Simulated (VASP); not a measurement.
Here is a VASP 6.6.1 calculation.

Contents of INCAR:

```
PREC     = Accurate       # precision mode
ENCUT    = 500            # plane-wave cutoff, eV
EDIFF    = 1E-6           # SCF threshold, eV
ISMEAR   = -1             # smearing method
SIGMA    = 0.05           # smearing width, eV
LREAL    = F              # projectors in reciprocal space
LASPH    = T              # aspherical terms in the spheres
NELM     = 200            # most SCF steps
ALGO     = Normal         # electronic algorithm
ISIF     = 2              # what is computed and relaxed
LWAVE    = F              # write WAVECAR
LCHARG   = T              # write CHGCAR
GGA      = PE             # functional
LELF     = T              # ELF
LVHAR    = T            
NBANDS   = 24             # bands
GGA_COMPAT= F            
LMAXMIX  = 6              # l up to which the mixer works
```

Contents of KPOINTS:

```
Automatic mesh
0
Gamma
  6 6 6
```

File POSCAR:

```
LaB6
1.0
    4.1570000000      0.0000000000      0.0000000000
    0.0000000000      4.1570000000      0.0000000000
    0.0000000000      0.0000000000      4.1570000000
La B
1 6
Direct
    0.0000000000      0.0000000000      0.0000000000
    0.1975000000      0.5000000000      0.5000000000
    0.5000000000      0.1975000000      0.5000000000
    0.8025000000      0.5000000000      0.5000000000
    0.5000000000      0.8025000000      0.5000000000
    0.5000000000      0.5000000000      0.1975000000
    0.5000000000      0.5000000000      0.8025000000
```

Potentials or basis: VASP PAW PBE potentials, release 64 (La, B).

Launch:

```bash
$ cat potpaw_PBE.64/La/POTCAR potpaw_PBE.64/B/POTCAR > POTCAR
$ mpirun -np 1 vasp_std > vasp.out
```

Task: What does it give for the pressure?

Result: -0.7 GPa.

Task: Estimate the largest force.

Result: 0.582 eV/Å.

Forces on the atoms (eV/Å):
```
La   0.000  0.000  0.000
B    0.582  0.000  0.000
B    0.000  0.582  0.000
B   -0.582  0.000  0.000
B    0.000 -0.582  0.000
B    0.000  0.000  0.582
B    0.000  0.000 -0.582
```

Caveat: an odd number of electrons without spin polarisation forces a metal; a magnetic or distorted state may lie lower.

The PBE single point behind this (7 atoms in its input) took 49 s of wall time on one MPI rank of Intel Xeon 8481C. The host was shared with other jobs, which can slow a run.
